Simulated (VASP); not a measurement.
Write the native input for VASP 6.6.1 that does the following.

| Item | Value |
| --- | --- |
| Task | single point |
| Functional | PBE |
| Potentials or basis | VASP PAW PBE potentials, release 64 (Sb, S) |
| Cutoff | 500 eV |
| k mesh | 4 × 8 × 4 |
| Occupations | gaussian, width 0.02 eV |
| Spin | no spin polarisation |
| Dipole correction | no |
| Further INCAR settings | ALGO = Normal; EDIFF = 1e-06; NBANDS = 72 |

The structure of Sb2S3 lies in POSCAR:

```
Sb2S3
1.0
   12.5021469490      0.0000000000      0.0000000000
    0.0000000000      3.8748805409      0.0000000000
    0.0000000000      0.0000000000     11.2780663194
Sb S
8 12
Direct
    0.4631608202      0.2500000000      0.3292181536
    0.0368391798      0.7500000000      0.8292181536
    0.9631608202      0.2500000000      0.1707818464
    0.5368391798      0.7500000000      0.6707818464
    0.3634128490      0.7500000000      0.0332362763
    0.1365871510      0.2500000000      0.5332362763
    0.8634128490      0.7500000000      0.4667637237
    0.6365871510      0.2500000000      0.9667637237
    0.3051809214      0.2500000000      0.1865768008
    0.1948190786      0.7500000000      0.6865768008
    0.8051809214      0.2500000000      0.3134231992
    0.6948190786      0.7500000000      0.8134231992
    0.5434028097      0.7500000000      0.1246352634
    0.9565971903      0.2500000000      0.6246352634
    0.0434028097      0.7500000000      0.3753647366
    0.4565971903      0.2500000000      0.8753647366
    0.3767509550      0.7500000000      0.4435675390
    0.1232490450      0.2500000000      0.9435675390
    0.8767509550      0.7500000000      0.0564324610
    0.6232490450      0.2500000000      0.5564324610
```

These files were run (other wordings do the same):

INCAR

```
ALGO     = Normal         # electronic algorithm
EDIFF    = 1E-6           # SCF threshold, eV
ENCUT    = 500            # plane-wave cutoff, eV
GGA      = PE             # functional
GGA_COMPAT= False        
ISIF     = 2              # what is computed and relaxed
ISMEAR   = 0              # smearing method
KPAR     = 4            
LASPH    = True           # aspherical terms in the spheres
LCHARG   = False          # write CHGCAR
LREAL    = False          # projectors in reciprocal space
LWAVE    = False          # write WAVECAR
NBANDS   = 72             # bands
NELM     = 120            # most SCF steps
PREC     = Accurate       # precision mode
SIGMA    = 0.02           # smearing width, eV
```

KPOINTS

```
k-points
0
Gamma
  4 8 4
```

Potentials or basis: VASP PAW PBE potentials, release 64 (Sb, S).

Run with:

```console
$ cat potpaw_PBE.64/Sb/POTCAR potpaw_PBE.64/S/POTCAR > POTCAR
$ mpirun -np 4 vasp_std > vasp.out
```

Results of the run:

* Pressure: -0.3 GPa
* Largest force: 0.015 eV/Å
* Band gap on the k mesh: 1.31 eV (least direct gap 1.36 eV)

Caveat: spin-orbit coupling is left out, which moves the levels of the heavy elements.

Run time: 6.5 min on 4 MPI ranks on Intel(R) Xeon(R) 6975P-C (Granite Rapids), on a shared host, peak memory 1.3 GiB a rank.
